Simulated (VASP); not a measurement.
Runs of VASP 6.6.1 on LaS. The structure is that of space group Fm-3m (No. 225), or close to it. The cells are those of the table. 

| task | cell | gap on the mesh (eV) | pressure (GPa) |
| --- | --- | --- | --- |
| relaxation of cell and atoms | relaxed to 45 GPa from a = 3.747 Å, angles 60.0°, 2 atoms | none | 45.0 |
| relaxation of cell and atoms | relaxed to 60 GPa from a = 3.681 Å, angles 60.0°, 2 atoms | none | 60.0 |
| single point | a = 3.747 Å, angles 60.0°, 2 atoms | none | (a) |
| single point | a = 3.911 Å, angles 60.0°, 2 atoms | none | 17.8 |
| relaxation of cell and atoms | relaxed to 30 GPa from a = 3.828 Å, angles 60.0°, 2 atoms | none | 30.0 |

Alike in all rows: level PBEsol; potentials or basis VASP PAW PBE potentials, release 64 (La, S); no spin polarisation; k mesh 14 × 14 × 14; cutoff (eV) 500; smearing gaussian 0.1 eV.

Question: Fill in the values left out.

Answer: (a) 44.8.

Caveats: the PAW data sets were made with another functional, which shifts forces and pressure a little; spin-orbit coupling is left out, which moves the levels of the heavy elements; an odd number of electrons without spin polarisation forces a metal; a magnetic or distorted state may lie lower; the cell is relaxed towards a set pressure, so the run minimises the enthalpy, not the energy (at least some runs); the cell stands under pressure (at least some runs).

A k mesh can miss the band edges, and the runs leave out spin-orbit coupling on La.

A gap of «none» marks levels without a gap at the run's occupations.

Wall-clock times with 2 atoms in the input: PBEsol single point (2 runs), 57 s to 2.3 min each; PBEsol cell relaxation (3 runs), 59 s to 2.8 min each. They ran on one MPI rank of Intel Xeon 8481C or Intel Xeon Platinum 8375C (Ice Lake). Launch command: `mpirun -np 1 vasp_std > vasp.out`. The times give a sense of scale, and aren't a controlled comparison. The hosts were shared with other jobs.
